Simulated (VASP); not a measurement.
# AlO6 (Pm-3m) in VASP: single point with PBE

Aim: the single point of AlO6 with PBE.

Everything below comes from runs of VASP 6.6.1. Logs are shortened: lines on timing, memory, paths and dates and some standing lists are left out, and cuts for length are marked.

## (1) The cell of the first run

The structure is cubic, space group Pm-3m (No. 221). Conventional cell: a = 3.895 Å, b = 3.895 Å, c = 3.895 Å, α = 90.00°, β = 90.00°, γ = 90.00°. Within 2.6 Å of Al (site symmetry m-3m) lie 6 O at 1.95 Å. Within 2.6 Å of O (site symmetry 4/mmm) lie 4 O at 1.95 Å. O (site symmetry 4/mmm) has 2 Al at 1.95 Å and 4 O at 1.95 Å within 2.6 Å.

The cell was generated, and may not be a known phase.

## (2) Single point, PBE

File INCAR:

```
SYSTEM = AlO6
ALGO = Normal
EDIFF = 1E-6
ENCUT = 600
GGA = PE
GGA_COMPAT = .False.
ISIF = 2
ISMEAR = 0
LASPH = .True.
LCHARG = .False.
LREAL = .False.
LWAVE = .False.
NBANDS = 28
NELM = 120
PREC = Accurate
SIGMA = 0.2
```

File KPOINTS:

```
k-points
0
Gamma
  4 4 4
  0 0 0
```

File POSCAR:

```
AlO6
1.0
    3.8952667123      0.0000000000      0.0000000000
    0.0000000000      3.8952667123      0.0000000000
    0.0000000000      0.0000000000      3.8952667123
Al O
1 6
Direct
    0.5000000000      0.5000000000      0.5000000000
    0.5000000000      0.0000000000      0.0000000000
    0.0000000000      0.5000000000      0.0000000000
    0.0000000000      0.0000000000      0.5000000000
    0.0000000000      0.5000000000      0.5000000000
    0.5000000000      0.0000000000      0.5000000000
    0.5000000000      0.5000000000      0.0000000000
```

Potentials or basis: VASP PAW PBE potentials, release 64 (Al, O).

Launch:

```console
$ cat potpaw_PBE.64/Al/POTCAR potpaw_PBE.64/O/POTCAR > POTCAR
$ mpirun -np 1 vasp_std > vasp.out
```

OUTCAR:

```text
SYSTEM = AlO6
   EDIFF = 1E-6
   ENCUT = 600
   GGA = PE
   ISIF = 2
   ISMEAR = 0
   LASPH = .True.
   LREAL = .False.
   NELM = 120
   PREC = Accurate

 ion  position               nearest neighbor table
   1  0.500  0.500  0.500-   5 1.95   6 1.95   7 1.95   7 1.95   6 1.95   5 1.95
   2  0.500  0.000  0.000-   6 1.95   7 1.95   6 1.95   7 1.95
   3  0.000  0.500  0.000-   5 1.95   7 1.95   5 1.95   7 1.95
   4  0.000  0.000  0.500-   5 1.95   6 1.95   5 1.95   6 1.95
   5  0.000  0.500  0.500-   1 1.95   3 1.95   4 1.95   3 1.95   4 1.95   1 1.95
   6  0.500  0.000  0.500-   1 1.95   2 1.95   4 1.95   2 1.95   1 1.95   4 1.95
   7  0.500  0.500  0.000-   1 1.95   2 1.95   3 1.95   1 1.95   2 1.95   3 1.95

  LATTYP: Found a simple cubic cell.
 ALAT       =     3.8952667123

  Lattice vectors:

 A1 = (   3.8952667123,   0.0000000000,   0.0000000000)
 A2 = (   0.0000000000,   3.8952667123,   0.0000000000)
 A3 = (   0.0000000000,   0.0000000000,   3.8952667123)

Analysis of symmetry for initial positions (statically):
=====================================================================
 Subroutine PRICEL returns:
 Original cell was already a primitive cell.

 Routine SETGRP: Setting up the symmetry group for a
 simple cubic supercell.

 Subroutine GETGRP returns: Found 48 space group operations
 (whereof 48 operations were pure point group operations)
 out of a pool of 48 trial point group operations.

The static configuration has the point symmetry O_h .

Analysis of symmetry for dynamics (positions and initial velocities):
=====================================================================
 Subroutine PRICEL returns:
 Original cell was already a primitive cell.

 Routine SETGRP: Setting up the symmetry group for a
 simple cubic supercell.

 Subroutine GETGRP returns: Found 48 space group operations
 (whereof 48 operations were pure point group operations)
 out of a pool of 48 trial point group operations.

The dynamic configuration has the point symmetry O_h .

 Subroutine INISYM returns: Found 48 space group operations
 (whereof 48 operations are pure point group operations),
 and found     1 'primitive' translations

[... 87 lines left out ...]
   ENCUT  =  600.0 eV  44.10 Ry    6.64 a.u.   7.78  7.78  7.78*2*pi/ulx,y,z
   NELM   =    120;   NELMIN=  2; NELMDL= -5     # of ELM steps
   EDIFF  = 0.1E-05   stopping-criterion for ELM
   LREAL  =      F    real-space projection
   EDIFFG = 0.1E-04   stopping-criterion for IOM
   NSW    =      0    number of steps for IOM
   IBRION =     -1    ionic relax: 0-MD 1-quasi-New 2-CG
   NFREE  =      0    steps in history (QN), initial steepest desc. (CG)
   ISIF   =      2    stress and relaxation
   ISYM   =      2    0-nonsym 1-usesym 2-fastsym
   POTIM  = 0.5000    time-step for ionic-motion
   TEBEG  =    0.0;   TEEND  =   0.0 temperature during run
   PSTRESS=    0.0 pullay stress
   NELECT =      39.0000    total number of electrons
   NUPDOWN=      -1.0000    fix difference up-down
   EMIN   =  10.00;   EMAX   =-10.00  energy-range for DOS
   EFERMI =   0.00;   METHOD = LEGACY
   ISMEAR =     0;   SIGMA  =   0.20  broadening in eV -4-tet -1-fermi 0-gaus
   EFERMI_NEDOS =   21; number of points for ismear=-14 and -15
   IALGO  =     38    algorithm
   IMIX   =      4    mixing-type and parameters
     AMIX     =   0.40;   BMIX     =  1.00
     AMIX_MAG =   1.60;   BMIX_MAG =  1.00
  volume/ion in A,a.u.               =       8.44        56.98
  Fermi-wavevector in a.u.,A,eV,Ry     =   1.425255  2.693341 27.638210  2.031351
  Thomas-Fermi vector in A             =   2.545659
   LORBIT       =      0    0 simple, 1 ext, 2 COOP (PROOUT), +10 PAW based schemes
   GGA     = PE    functional components
   LHFCALC =     F    Hartree Fock is set to
   AEXX    =    0.0000 exact exchange contribution
   IVDW    =     0    specifies the selected vdW correction
   LEPSILON=     F    determine dielectric tensor
   LRPA    =     F    only Hartree local field effects (RPA)
 non-spin polarized calculation
 Gauss-broadening in eV      SIGMA  =   0.20
  energy-cutoff  :      600.00
  volume of cell :       59.10
 maximum number of plane-waves:      2000
 NGX is ok and might be reduce to    32

 number of electron      38.9999961 magnetization

 Free energy of the ion-electron system (eV)
  ---------------------------------------------------
  ext. energy  EPLUGINS =         0.00000000
  ---------------------------------------------------
  free energy    TOTEN  =       -32.15353792 eV

  energy without entropy =      -32.15068885  energy(sigma->0) =      -32.15211339

 E-fermi :   4.8307     XC(G=0): -11.5463

 val. band max:        4.5768808915   @ k =   0.5000   0.5000   0.0000
 cond. band min:       5.1854064020   @ k =   0.2500   0.2500   0.2500
 fundamental gap:      0.6085255104
 Fermi energy:         4.8307335364

 k-point     1 :       0.0000    0.0000    0.0000
  band No.  band energies     occupation
      1     -17.9814      2.00000
      2     -15.2844      2.00000
      3     -15.2844      2.00000
      4     -11.2052      2.00000
      5     -11.2052      2.00000
      6     -10.4652      2.00000
[... 299 lines left out ...]
     27      13.6518      0.00000
     28      15.1842      0.00000

------------------------ aborting loop because EDIFF is reached ----------------------------------------

  FORCE on cell =-STRESS in cart. coord.  units (eV):
  Direction    XX          YY          ZZ          XY          YZ          ZX
  --------------------------------------------------------------------------------------
  -------------------------------------------------------------------------------------
  Total       -0.1976247     -0.1976247     -0.1976247      0.0000000     -0.0000000      0.0000000
  in kB       -5.3572300     -5.3572300     -5.3572300      0.0000000     -0.0000000      0.0000000
  external PRESSURE =      -5.3572300 kB  Pullay stress =       0.0000000 kB

 VOLUME and BASIS-vectors are now :
 -----------------------------------------------------------------------------
  energy-cutoff  :      600.00
  volume of cell :       59.10
      direct lattice vectors                 reciprocal lattice vectors
     3.895266712  0.000000000  0.000000000     0.256721830  0.000000000  0.000000000
     0.000000000  3.895266712  0.000000000     0.000000000  0.256721830  0.000000000
     0.000000000  0.000000000  3.895266712     0.000000000  0.000000000  0.256721830

 POSITION                                       TOTAL-FORCE (eV/Angst)
 -----------------------------------------------------------------------------------
      1.94763      1.94763      1.94763         0.000000      0.000000      0.000000
      1.94763      0.00000      0.00000         0.000000      0.000000      0.000000
      0.00000      1.94763      0.00000         0.000000      0.000000      0.000000
      0.00000      0.00000      1.94763         0.000000      0.000000      0.000000
      0.00000      1.94763      1.94763         0.000000      0.000000      0.000000
      1.94763      0.00000      1.94763         0.000000      0.000000      0.000000
      1.94763      1.94763      0.00000         0.000000      0.000000      0.000000
 -----------------------------------------------------------------------------------
    total drift:                                0.000000      0.000000      0.000000

  FREE ENERGIE OF THE ION-ELECTRON SYSTEM (eV)
  ---------------------------------------------------
  free  energy   TOTEN  =       -32.1535379206 eV

  energy  without entropy=      -32.1506888537  energy(sigma->0) =      -32.15211339
```

OSZICAR:

```text
N       E                     dE             d eps       ncg     rms          rms(c)
DAV:   1     0.222270876132E+03    0.22227E+03   -0.23914E+04   560   0.151E+03
DAV:   2    -0.211694722783E+02   -0.24344E+03   -0.23472E+03   760   0.314E+02
DAV:   3    -0.332966313423E+02   -0.12127E+02   -0.11961E+02   628   0.688E+01
DAV:   4    -0.334024586567E+02   -0.10583E+00   -0.10578E+00   628   0.721E+00
DAV:   5    -0.334035483007E+02   -0.10896E-02   -0.10896E-02   616   0.726E-01    0.967E+00
DAV:   6    -0.324348360975E+02    0.96871E+00   -0.13065E+00   600   0.738E+00    0.510E+00
DAV:   7    -0.322458773885E+02    0.18896E+00   -0.36498E-01   608   0.584E+00    0.313E+00
DAV:   8    -0.321524416646E+02    0.93436E-01   -0.18560E-01   596   0.330E+00    0.786E-01
DAV:   9    -0.321531649661E+02   -0.72330E-03   -0.42910E-02   584   0.135E+00    0.261E-01
DAV:  10    -0.321532748284E+02   -0.10986E-03   -0.10295E-03   612   0.295E-01    0.120E-01
DAV:  11    -0.321535426179E+02   -0.26779E-03   -0.46299E-04   576   0.151E-01    0.253E-02
DAV:  12    -0.321535378218E+02    0.47962E-05   -0.11346E-05   608   0.229E-02    0.131E-02
DAV:  13    -0.321535379206E+02   -0.98799E-07   -0.27029E-06   488   0.119E-02
   1 F= -.32153538E+02 E0= -.32152113E+02  d E =-.284907E-02
```

stdout:

```text
POSCAR found type information on POSCAR AlO
 POSCAR found :  2 types and       7 ions
 scaLAPACK will be used
 LDA part: xc-table for (Slater+PW92), standard interpolation
 POSCAR, INCAR and KPOINTS ok, starting setup
 FFT: planning ... GRIDC
 FFT: planning ... GRID_SOFT
 FFT: planning ... GRID
 WAVECAR not read
 entering main loop
```

It took 13 s on 1 thread of Intel Xeon 8481C, shared host; peak memory 0.17 GiB.

Results:

```yaml
Free_energy: -32.1535 eV
Pressure: -0.5 GPa
Band_gap_on_the_k_mesh: zero (an odd number of electrons rules out a gap without spin polarisation)
```

Caveat: the k points lie up to 0.40 Å⁻¹ apart, too coarse for converged energies and pressures of a metal; an odd number of electrons without spin polarisation forces a metal; a magnetic or distorted state may lie lower.

The gap in the log of VASP goes by the Fermi energy; the results here count the filled bands.